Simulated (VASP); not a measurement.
# Co (P-3m1) in VASP: notebook

The runs below take Co through single point, with PBEsol.

Program: VASP 6.6.1. These are calculated values, not measurements. Logs are shortened: lines on timing, memory, paths and dates and some standing lists are left out, and cuts for length are marked.

## 1. The cell of the first run

It takes space group P-3m1 (No. 164, trigonal). The conventional cell has a = 2.487 Å, b = 2.487 Å, c = 4.063 Å, α = 90.00°, β = 90.00°, γ = 120.00°. Co (site symmetry 3m) has 12 Co at 2.42 to 2.55 Å within 3.2 Å.

## 2. Single point, PBEsol

File INCAR:

```
SYSTEM = Co
  ALGO = Normal
  EDIFF = 1E-6
  ENCUT = 520
  GGA = PS
  ISIF = 2
  ISMEAR = -1
  LASPH = .True.
  LCHARG = .False.
  LREAL = .False.
  LWAVE = .False.
  NBANDS = 16
  NELM = 80
  PREC = Accurate
  SIGMA = 0.1
```

File KPOINTS:

```
k-points
0
Gamma
  15 15 8
  0 0 0
```

File POSCAR:

```
Co
1.0
    2.4873648700      0.0000000000      0.0000000000
   -1.2436824400      2.1541211700      0.0000000000
    0.0000000000      0.0000000000      4.0632895000
Co
2
Direct
    0.6666666667      0.3333333333      0.2598610000
    0.3333333333      0.6666666667      0.7401390000
```

Potentials or basis: VASP PAW PBE potentials, release 64 (Co).

Command:

```sh
$ cat potpaw_PBE.64/Co/POTCAR > POTCAR
$ mpirun -np 1 vasp_std > vasp.out
```

OUTCAR:

```text
SYSTEM = Co
   EDIFF = 1E-6
   ENCUT = 520
   GGA = PS
   ISIF = 2
   ISMEAR = -1
   LASPH = .True.
   LREAL = .False.
   NELM = 80
   PREC = Accurate

 ion  position               nearest neighbor table
   1  0.667  0.333  0.260-   2 2.42   2 2.42   2 2.42   2 2.55   2 2.55   2 2.55
   2  0.333  0.667  0.740-   1 2.42   1 2.42   1 2.42   1 2.55   1 2.55   1 2.55

  LATTYP: Found a hexagonal cell.
 ALAT       =     2.4873648700
 C/A-ratio  =     1.6335719576

  Lattice vectors:

 A1 = (   2.4873648700,   0.0000000000,   0.0000000000)
 A2 = (  -1.2436824400,   2.1541211700,   0.0000000000)
 A3 = (   0.0000000000,   0.0000000000,   4.0632895000)

Analysis of symmetry for initial positions (statically):
=====================================================================
 Subroutine PRICEL returns:
 Original cell was already a primitive cell.

 Routine SETGRP: Setting up the symmetry group for a
 hexagonal supercell.

 Subroutine GETGRP returns: Found 12 space group operations
 (whereof 12 operations were pure point group operations)
 out of a pool of 24 trial point group operations.

The static configuration has the point symmetry D_3d.

Analysis of symmetry for dynamics (positions and initial velocities):
=====================================================================
 Subroutine PRICEL returns:
 Original cell was already a primitive cell.

 Routine SETGRP: Setting up the symmetry group for a
 hexagonal supercell.

 Subroutine GETGRP returns: Found 12 space group operations
 (whereof 12 operations were pure point group operations)
 out of a pool of 24 trial point group operations.

The dynamic configuration has the point symmetry D_3d.

 Subroutine INISYM returns: Found 12 space group operations
 (whereof 12 operations are pure point group operations),
 and found     1 'primitive' translations

----------------------------------------------------------------------------------------

                                     Primitive cell

  volume of cell :      21.7715

  direct lattice vectors                    reciprocal lattice vectors
     2.487364870  0.000000000  0.000000000     0.402031890  0.232113220  0.000000000
    -1.243682440  2.154121170  0.000000000     0.000000000  0.464226439  0.000000000
     0.000000000  0.000000000  4.063289500     0.000000000  0.000000000  0.246106018

  length of vectors
     2.487364870  2.487364876  4.063289500     0.464226440  0.464226439  0.246106018

  position of ions in fractional coordinates (direct lattice)
     0.666666667  0.333333333  0.259861000
     0.333333333  0.666666667  0.740139000

  ion indices of the primitive-cell ions
   primitive index   ion index
                 1           1
                 2           2

----------------------------------------------------------------------------------------

 KPOINTS: k-points

Automatic generation of k-mesh.
 Grid dimensions read from file:
 generate k-points for:   15   15    8

 Generating k-lattice:

  Cartesian coordinates                     Fractional coordinates (reciprocal lattice)
     0.026802126  0.015474215  0.000000000     0.066666667  0.000000000  0.000000000
     0.000000000  0.030948429  0.000000000     0.000000000  0.066666667  0.000000000
     0.000000000  0.000000000  0.030763252     0.000000000  0.000000000  0.125000000

  Length of vectors
     0.030948429  0.030948429  0.030763252

  Shift w.r.t. Gamma in fractional coordinates (k-lattice)
     0.000000000  0.000000000  0.000000000

 Subroutine IBZKPT returns following result:
 ===========================================

 Found    192 irreducible k-points:

 Following reciprocal coordinates:
            Coordinates               Weight
  0.000000  0.000000  0.000000      1.000000
  0.066667  0.000000  0.000000      6.000000
  0.133333 -0.000000  0.000000      6.000000
  0.200000  0.000000  0.000000      6.000000
  0.266667 -0.000000  0.000000      6.000000
  0.333333  0.000000  0.000000      6.000000
[... 16 lines left out ...]
  0.333333  0.200000  0.000000     12.000000
  0.400000  0.200000  0.000000      6.000000
 [... further k-points ...]
   k-points           NKPTS =    192   k-points in BZ     NKDIM =    192   number of bands    NBANDS=     16
   number of dos      NEDOS =    301   number of ions     NIONS =      2
   total plane-waves  NPLWV =   9720
   dimension x,y,z NGX =    18 NGY =   18 NGZ =   30
   dimension x,y,z NGXF=    36 NGYF=   36 NGZF=   60
   ions per type =               2
   NGX,Y,Z   is equivalent  to a cutoff of  12.03, 12.03, 12.27 a.u.
   NGXF,Y,Z  is equivalent  to a cutoff of  24.06, 24.06, 24.55 a.u.
 SYSTEM =  Co
   PREC   = accura    normal or accurate (medium, high low for compatibility)
   ISTART =      0    job   : 0-new  1-cont  2-samecut
   ICHARG =      2    charge: 1-file 2-atom 10-const
   ISPIN  =      1    spin polarized calculation?
   LNONCOLLINEAR =      F non collinear calculations
   LSORBIT =      F    spin-orbit coupling
   LASPH  =      T    aspherical Exc in radial PAW
   ENCUT  =  520.0 eV  38.22 Ry    6.18 a.u.   4.62  4.62  7.56*2*pi/ulx,y,z
   NELM   =     80;   NELMIN=  2; NELMDL= -5     # of ELM steps
   EDIFF  = 0.1E-05   stopping-criterion for ELM
   LREAL  =      F    real-space projection
[... 7 lines left out ...]
   TEBEG  =    0.0;   TEEND  =   0.0 temperature during run
   PSTRESS=    0.0 pullay stress
   NELECT =      18.0000    total number of electrons
   NUPDOWN=      -1.0000    fix difference up-down
   EMIN   =  10.00;   EMAX   =-10.00  energy-range for DOS
   EFERMI =   0.00;   METHOD = LEGACY
   ISMEAR =    -1;   SIGMA  =   0.10  broadening in eV -4-tet -1-fermi 0-gaus
   EFERMI_NEDOS =   21; number of points for ismear=-14 and -15
   IALGO  =     38    algorithm
   IMIX   =      4    mixing-type and parameters
     AMIX     =   0.40;   BMIX     =  1.00
     AMIX_MAG =   1.60;   BMIX_MAG =  1.00
  volume/ion in A,a.u.               =      10.89        73.46
  Fermi-wavevector in a.u.,A,eV,Ry     =   1.536514  2.903591 32.121660  2.360875
  Thomas-Fermi vector in A             =   2.643152
   LORBIT       =      0    0 simple, 1 ext, 2 COOP (PROOUT), +10 PAW based schemes
   GGA     = PS    functional components
   LHFCALC =     F    Hartree Fock is set to
   AEXX    =    0.0000 exact exchange contribution
   IVDW    =     0    specifies the selected vdW correction
   LEPSILON=     F    determine dielectric tensor
   LRPA    =     F    only Hartree local field effects (RPA)
 non-spin polarized calculation
  energy-cutoff  :      520.00
  volume of cell :       21.77
 maximum number of plane-waves:       600
   NGX =  9   NGY =  9   NGZ = 15

 number of electron      17.9999996 magnetization

 Free energy of the ion-electron system (eV)
  ---------------------------------------------------
  ext. energy  EPLUGINS =         0.00000000
  ---------------------------------------------------
  free energy    TOTEN  =       -15.05140370 eV

  energy without entropy =      -14.86287451  energy(sigma->0) =      -14.95713911

 E-fermi :   9.9251     XC(G=0): -13.5726

 val. band max:        9.9211677050   @ k =   0.2000   0.1333   0.3750
 cond. band min:       9.9277453622   @ k =   0.3333   0.3333   0.1250
 fundamental gap:      0.0065776573
 Fermi energy:         9.9250583294

 k-point     1 :       0.0000    0.0000    0.0000
  band No.  band energies     occupation
      1       1.0878      2.00000
      2       5.2958      2.00000
      3       8.0859      2.00000
      4       8.1679      2.00000
      5       8.1679      2.00000
      6       8.4640      2.00000
[... 8 lines left out ...]
     15      34.8194      0.00000
     16      34.9170      0.00000

 k-point     2 :       0.0667    0.0000    0.0000
  band No.  band energies     occupation
      1       1.2449      2.00000
      2       5.3982      2.00000
      3       7.9411      2.00000
      4       8.2441      2.00000
      5       8.2846      2.00000
      6       8.4205      2.00000
[... 8 lines left out ...]
     15      32.8502      0.00000
     16      33.1847      0.00000

 k-point     3 :       0.1333   -0.0000    0.0000
  band No.  band energies     occupation
      1       1.7067      2.00000
      2       5.6762      2.00000
      3       7.7031      2.00000
      4       8.1136      2.00000
      5       8.2925      2.00000
      6       8.4618      2.00000
[... 8 lines left out ...]
     15      31.2026      0.00000
     16      31.9675      0.00000

 k-point     4 :       0.2000    0.0000    0.0000
  band No.  band energies     occupation
      1       2.4406      2.00000
      2       6.0240      2.00000
      3       7.3649      2.00000
      4       7.5725      2.00000
      5       8.1482      2.00000
      6       8.5320      2.00000
[... 8 lines left out ...]
     15      29.3880      0.00000
     16      31.2207      0.00000

 k-point     5 :       0.2667   -0.0000    0.0000
  band No.  band energies     occupation
      1       3.3772      2.00000
      2       6.2306      2.00000
      3       6.8928      2.00000
      4       7.3987      2.00000
      5       8.0914      2.00000
      6       8.3717      2.00000
[... 8 lines left out ...]
     15      27.8008      0.00000
     16      29.4108      0.00000

 k-point     6 :       0.3333    0.0000    0.0000
  band No.  band energies     occupation
      1       4.3741      2.00000
      2       6.1731      2.00000
      3       6.5133      2.00000
      4       7.4241      2.00000
      5       8.2084      2.00000
      6       8.2200      2.00000
[... 8 lines left out ...]
     15      26.5004      0.00000
     16      27.0094      0.00000
[... 267 lines left out ...]
 k-point    21 :       0.2000    0.2000    0.0000
  band No.  band energies     occupation
      1       4.6850      2.00000
      2       6.5567      2.00000
      3       6.6443      2.00000
      4       6.8734      2.00000
      5       7.8958      2.00000
      6       8.2784      2.00000
[... 8 lines left out ...]
     15      21.6614      0.00000
     16      28.5791      0.00000

 k-point    22 :       0.2667    0.2000    0.0000
  band No.  band energies     occupation
      1       5.5422      2.00000
      2       6.3818      2.00000
      3       6.5552      2.00000
      4       6.9000      2.00000
      5       7.8198      2.00000
      6       8.3203      2.00000
[... 8 lines left out ...]
     15      20.8156      0.00000
     16      26.6061      0.00000

 k-point    23 :       0.3333    0.2000    0.0000
  band No.  band energies     occupation
      1       6.0680      2.00000
      2       6.2744      2.00000
      3       6.4106      2.00000
      4       7.1009      2.00000
      5       7.8205      2.00000
      6       8.1370      2.00000
[... 8 lines left out ...]
     15      20.9002      0.00000
     16      24.5717      0.00000

 k-point    24 :       0.4000    0.2000    0.0000
  band No.  band energies     occupation
      1       6.2166      2.00000
      2       6.2271      2.00000
      3       6.3584      2.00000
      4       7.2295      2.00000
      5       7.8552      2.00000
      6       8.0367      2.00000
[... 8 lines left out ...]
     15      21.5471      0.00000
     16      23.3128      0.00000

 [... further k-points ...]
[... 5 lines left out ...]
  --------------------------------------------------------------------------------------
  -------------------------------------------------------------------------------------
  Total       -2.6425037     -2.6425037     -3.0575418      0.0000000      0.0000000     -0.0000000
  in kB     -194.4638119   -194.4638126   -225.0067782      0.0000005      0.0000000     -0.0000000
  external PRESSURE =    -204.6448009 kB  Pullay stress =       0.0000000 kB

 VOLUME and BASIS-vectors are now :
 -----------------------------------------------------------------------------
  energy-cutoff  :      520.00
  volume of cell :       21.77
      direct lattice vectors                 reciprocal lattice vectors
     2.487364870  0.000000000  0.000000000     0.402031890  0.232113220  0.000000000
    -1.243682440  2.154121170  0.000000000     0.000000000  0.464226439  0.000000000
     0.000000000  0.000000000  4.063289500     0.000000000  0.000000000  0.246106018

 POSITION                                       TOTAL-FORCE (eV/Angst)
 -----------------------------------------------------------------------------------
      1.24368      0.71804      1.05589        -0.000000      0.000000     -0.507265
     -0.00000      1.43608      3.00740         0.000000      0.000000      0.507265
 -----------------------------------------------------------------------------------
    total drift:                                0.000000     -0.000000     -0.000000

  FREE ENERGIE OF THE ION-ELECTRON SYSTEM (eV)
  ---------------------------------------------------
  free  energy   TOTEN  =       -15.0514036993 eV

  energy  without entropy=      -14.8628745136  energy(sigma->0) =      -14.95713911
```

Run time: 65 s. Hardware: 1 thread of Intel Xeon 8259CL, shared host; peak memory 0.17 GiB.

What came out:

```
Free energy            : -15.0514 eV
Pressure               : -20.5 GPa
Largest force          : 0.507 eV/Å
Band gap on the k mesh : zero (bands 9 and 10 overlap by 1.38 eV)
```

Forces on the atoms (eV/Å):
```
Co   0.000  0.000 -0.507
Co   0.000  0.000  0.507
```

Stress tensor (GPa, compression positive):
```
-19.45   0.00   0.00
  0.00 -19.45   0.00
  0.00   0.00 -22.50
```

Levels at points of the mesh, in eV from the Fermi level:
```tsv
k point	band 5	band 6	band 7	band 8	band 9	band 10	band 11	band 12	band 13	band 14
(0.00, 0.00, 0.00)	-1.76	-1.46	-1.46	-0.97	-0.97	-0.12	0.12	0.12	6.65	22.02
(0.00, 0.00, 0.50)	-1.82	-1.82	-1.81	-1.81	-0.29	-0.29	-0.12	-0.12	14.37	15.55
```

Caveat: the cell stands under tension; the PAW data sets were made with another functional, which shifts forces and pressure a little; the run has no spin polarisation. Spin polarisation is off, so any magnetic state and its effect on volume and gap are missing.

## 3. Single point, PBEsol, collinear spin, ferromagnetic start

File INCAR:

```
ALGO = Normal
EDIFF = 1E-6
ENCUT = 520
GGA = PS
ISIF = 2
ISMEAR = -1
ISPIN = 2
LASPH = T
LCHARG = T
LELF = T
LMAXMIX = 4
LORBIT = 11
LREAL = F
LVHAR = T
LWAVE = F
MAGMOM = 3 3
NBANDS = 20
NELM = 150
PREC = Accurate
SIGMA = 0.1
```

File KPOINTS:

```
k-points
0
Gamma
  15 15 8
```

POSCAR is that of step 2.

Potentials or basis: VASP PAW PBE potentials, release 64 (Co).

Command:

```sh
$ cat potpaw_PBE.64/Co/POTCAR > POTCAR
$ mpirun -np 1 vasp_std > vasp.out
```

It took 3.2 min on 1 thread of Intel Xeon 8259CL, shared host; peak memory 0.22 GiB.

It converged, with:

```
Free energy                                           : -15.4447 eV
Pressure                                              : -10.0 GPa
Largest force                                         : 0.459 eV/Å
Net moment                                            : 3.24 μB per cell
Site moments                                          : Co +1.63 μB
Valence electrons inside the program's atomic spheres : Co 8.27
```

Forces on the atoms (eV/Å):
```
Co   0.000  0.000 -0.459
Co   0.000  0.000  0.459
```

Stress tensor (GPa, compression positive):
```
 -9.38   0.00   0.00
  0.00  -9.38   0.00
  0.00   0.00 -11.11
```

Levels at points of the mesh, in eV from the Fermi level:
Spin up:
```
           k point  band 8  band 9  band 10  band 11  band 12  band 13  band 14  band 15
(0.00, 0.00, 0.00)   -1.89   -1.89    -0.82    -0.82    -0.23     6.10    22.00    24.62
(0.00, 0.00, 0.50)   -2.63   -1.24    -1.24    -1.04    -1.04    14.08    15.24    22.60
```
Spin down:
| k point | band 4 | band 5 | band 6 | band 7 | band 8 | band 9 | band 10 | band 11 |
| --- | --- | --- | --- | --- | --- | --- | --- | --- |
| (0.00, 0.00, 0.00) | -0.97 | -0.97 | -0.65 | -0.65 | -0.18 | -0.10 | -0.10 | 1.05 |
| (0.00, 0.00, 0.50) | -1.34 | -1.03 | -1.03 | -1.02 | -1.02 | 0.63 | 0.63 | 0.78 |

Caveat: the cell stands under tension; the PAW data sets were made with another functional, which shifts forces and pressure a little.

## 4. Single point, PBEsol, collinear spin, antiferromagnetic start

File INCAR:

```
SYSTEM = Co
  PREC = Accurate
  ENCUT = 520
  EDIFF = 1E-6
  ISMEAR = -1
  SIGMA = 0.1
  LREAL = .False.
  LASPH = .True.
  NELM = 150
  ALGO = Normal
  ISIF = 2
  LWAVE = .False.
  LCHARG = .False.
  ISPIN = 2
  MAGMOM = 3 -3
  LORBIT = 11
  LMAXMIX = 4
  GGA = PS
  NBANDS = 20
```

File KPOINTS:

```
Automatic mesh
0
Gamma
  15 15 8
  0 0 0
```

POSCAR is that of step 3.

Command:

```sh
$ cat potpaw_PBE.64/Co/POTCAR > POTCAR
$ mpirun -np 1 vasp_std > vasp.out
```

Run time: 4.2 min. Hardware: 1 thread of Intel Xeon 8259CL, shared host; peak memory 0.23 GiB.

It converged, with:

* Free energy: -15.0542 eV
* Pressure: -18.0 GPa
* Largest force: 0.529 eV/Å
* Band gap on the k mesh: zero (filled and empty bands overlap)
* Net moment: 0.00 μB per cell
* Site moments: Co +0.70, -0.70 μB
* Valence electrons inside the program's atomic spheres: Co 8.27

Forces on the atoms (eV/Å):
```
Co   0.000  0.000 -0.529
Co   0.000  0.000  0.529
```

Stress tensor (GPa, compression positive):
```
-17.37   0.00   0.00
  0.00 -17.37   0.00
  0.00   0.00 -19.35
```

Levels at points of the mesh, in eV from the Fermi level:
Spin up:
```
           k point  band 7  band 8  band 9  band 10  band 11  band 12
(0.00, 0.00, 0.00)   -1.31   -1.06   -1.06    -0.17     0.19     0.19
(0.00, 0.00, 0.50)   -1.65   -1.65   -0.45    -0.45     0.06     0.06
```
Spin down:
```tsv
k point	band 6	band 7	band 8	band 9	band 10	band 11	band 12	band 13
(0.00, 0.00, 0.00)	-1.31	-1.31	-1.06	-1.06	-0.17	0.19	0.19	6.62
(0.00, 0.00, 0.50)	-1.94	-1.65	-1.65	-0.45	-0.45	0.06	0.06	14.33
```

Caveat: the cell stands under tension; the PAW data sets were made with another functional, which shifts forces and pressure a little.

## 5. Overview

| spin | gap on the mesh (eV) | pressure (GPa) | moment (μB) | largest force (eV/Å) |
| --- | --- | --- | --- | --- |
| off | none | -20.5 | - | 0.51 |
| collinear, ferromagnetic start | none | -10.0 | 3.24 | 0.46 |
| collinear, antiferromagnetic start | none | -18.0 | 0.00 | 0.53 |

Alike in all rows: task single point; level PBEsol; potentials or basis VASP PAW PBE potentials, release 64 (Co); cell as given; k mesh 15 × 15 × 8; cutoff (eV) 520; smearing fermi-dirac 0.1 eV.

Caveats: the cell stands under tension; the PAW data sets were made with another functional, which shifts forces and pressure a little.

Total energies depend on the potentials used, so only differences within one code and one set of settings carry meaning.
